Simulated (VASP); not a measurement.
Input of a VASP 6.6.1 run:

File INCAR:

```
PREC     = Accurate       # precision mode
ENCUT    = 520            # plane-wave cutoff, eV
EDIFF    = 1E-6           # SCF threshold, eV
ISMEAR   = -1             # smearing method
SIGMA    = 0.05           # smearing width, eV
LREAL    = False          # projectors in reciprocal space
LASPH    = True           # aspherical terms in the spheres
NELM     = 100            # most SCF steps
ALGO     = Normal         # electronic algorithm
ISIF     = 2              # what is computed and relaxed
LWAVE    = False          # write WAVECAR
LCHARG   = False          # write CHGCAR
GGA      = PE             # functional
NBANDS   = 11             # bands
```

KPOINTS

```
Automatic mesh
0
Gamma
  15 15 15
```

File POSCAR:

```
Pt
1.0
   -1.6123403377      1.6123403377      1.6123403377
    1.6123403377     -1.6123403377      1.6123403377
    1.6123403377      1.6123403377     -1.6123403377
Pt
1
Direct
    0.0000000000      0.0000000000      0.0000000000
```

Potentials or basis: VASP PAW PBE potentials, release 64 (Pt).

Run with:

```sh
$ cat potpaw_PBE.64/Pt/POTCAR > POTCAR
$ mpirun -np 1 vasp_std > vasp.out
```

Problem. What does it give for the band gap on the k mesh?

Solution. Zero (band 5 reaches 10.02 eV, above the bottom of band 6 at 8.15 eV).

Problem. Estimate the pressure.

Solution. -12.2 GPa.

Caveat: spin-orbit coupling is left out, which moves the levels of the heavy elements.

Time and hardware: the PBE single point behind this took 24 s on one MPI rank of Intel Xeon Platinum 8375C (Ice Lake). The host was shared with other jobs.
